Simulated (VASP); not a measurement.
A run of VASP 6.6.1 is set up as follows.

The input INCAR:

```
SYSTEM = Ca
PREC = Accurate
ENCUT = 500
EDIFF = 1E-7
ISMEAR = -1
SIGMA = 0.05
LREAL = .FALSE.
LASPH = .TRUE.
NELM = 120
ALGO = Normal
ISIF = 3
LWAVE = .FALSE.
LCHARG = .FALSE.
GGA = PE
IBRION = 2
NSW = 80
EDIFFG = -0.02
GGA_COMPAT = .FALSE.
NELMIN = 4
```

Contents of KPOINTS:

```
Automatic mesh
0
G
  8 8 8
  0 0 0
```

File POSCAR:

```
Ca
1.0
    3.9515960000      0.0000000000      0.0000000000
    1.9757980000      3.4221825215      0.0000000000
    1.9757980000      1.1407275072      3.2264646232
Ca
1
Direct
    0.0000000000      0.0000000000      0.0000000000
```

Potentials or basis: VASP PAW PBE potentials, release 64 (Ca_sv).

Launch:

```sh
$ cat potpaw_PBE.64/Ca_sv/POTCAR > POTCAR
$ mpirun -np 1 vasp_std > vasp.out
```

Estimate the relaxed cell.

a = 3.908 Å, b = 3.908 Å, c = 3.908 Å, α = 60.00°, β = 60.00°, γ = 60.00°.

What does it give for the relaxed volume?

42.21 Å³/atom.

Predict the band gap on the k mesh.

zero (bands 5 and 6 overlap by 0.36 eV).

Predict the space group after relaxing (to 0.1 Å).

Fm-3m (No. 225).

Final structure:
```xyz
1
Lattice="3.9081 0.0000 0.0000 1.9541 3.3845 0.0000 1.9541 1.1282 3.1910" Properties=species:S:1:pos:R:3 pbc="T T T"
Ca    0.0000    0.0000    0.0000
```

Timing: the PBE cell relaxation behind this needed 22 s of wall time on one MPI rank of Intel Xeon 8481C. The host was shared with other jobs.
